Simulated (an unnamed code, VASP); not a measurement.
# RbAgBr2 in VASP and in the unnamed code

File INCAR:

```
SYSTEM = RbAgBr2
PREC = Accurate
ENCUT = 520
EDIFF = 1E-6
ISMEAR = 0
SIGMA = 0.01
LREAL = .FALSE.
LASPH = .TRUE.
NELM = 100
ALGO = Normal
ISIF = 2
LWAVE = .FALSE.
LCHARG = .FALSE.
GGA = PE
NBANDS = 25
```

KPOINTS

```
regular mesh
0
G
  6 6 6
  0 0 0
```

Contents of POSCAR:

```
RbAgBr2
1.0
    2.2206807648      1.2821106373      7.3199795360
   -2.2206807648      1.2821106373      7.3199795360
    0.0000000000     -2.5642212746      7.3199795360
Rb Ag Br
1 1 2
Direct
    1.0000000000      0.0000000000      0.0000000000
    0.5000000000      0.5000000000      0.5000000000
    0.2335097426      0.2335097426      0.2335097426
    0.7664902574      0.7664902574      0.7664902574
```

Input for the unnamed code:

```yaml
crystal:
  lattice:
    - [2.2206807648, 1.2821106373, 7.319979536]
    - [-2.2206807648, 1.2821106373, 7.319979536]
    - [0.0, -2.5642212746, 7.319979536]
  atoms:
    - { symbol: Rb, position: [1.0, 0.0, 0.0] }
    - { symbol: Ag, position: [0.5, 0.5, 0.5] }
    - { symbol: Br, position: [0.2335097426, 0.2335097426, 0.2335097426] }
    - { symbol: Br, position: [0.7664902574, 0.7664902574, 0.7664902574] }
kpoints:
  mp_grid: { grid: [6, 6, 6] }
  band_path:
    path:
      - [0.0, 0.0, 0.0]
      - [0.5, 0.5, 0.5]
      - [0.8128811341, 0.1871188659, 0.5]
      - [0.5, -0.1871188659, 0.1871188659]
      - [0.5, 0.0, 0.0]
      - [0.3435594329, -0.3435594329, 0.0]
      - [0.6564405671, 0.0, 0.3435594329]
      - [0.5, 0.0, 0.5]
    npoints: 1
hamiltonian:
  xc: pbe
scf:
  occupations: { method: fixed }
  n_extra_bands: 5
output:
  forces: true
  stress: true
  eigenvalues: true
```

Alike in both runs: task single point; functional PBE; k mesh 6 × 6 × 6; no spin polarisation.

```csv
,VASP,unnamed code
version,VASP 6.6.1,unnamed code
potentials or method,"VASP PAW PBE potentials, release 64 (Rb_sv, Ag, Br)","plane waves, PAW"
plane-wave cutoff (eV),520,420
occupations,"gaussian, width 0.01 eV",fixed
valence electrons in the cell,34,42
```

```tsv
	VASP	unnamed code	unnamed code less VASP
gap on the k mesh at the Fermi level (eV)	2.18	2.19	+0.003
pressure (GPa)	0.8	0.8	0.00
traceless stress, the component that is largest in VASP (GPa)	-0.12	-0.12	-0.008
rms of the force components (eV/Å)	0.002	0.004	+0.0028
```

Atom by atom the forces differ by 0.003 eV/Å (rms over components). VASP's potentials hold 34 valence electrons a cell and the unnamed code's 42, so a difference there can come from the potentials and not from the codes.

Time and hardware:

- unnamed code: 4.3 s of wall time on 2 threads of an Arm Neoverse V1, started by `dft run input.yaml --threads 2 --pin off --max-ram 2764MiB --backend cpu --events-out ev --progress --plain --runs-dir out`.

Each time is that of a single run on a shared host, so it is rough. A time includes anything else that the run computed. The unnamed code was a development build.
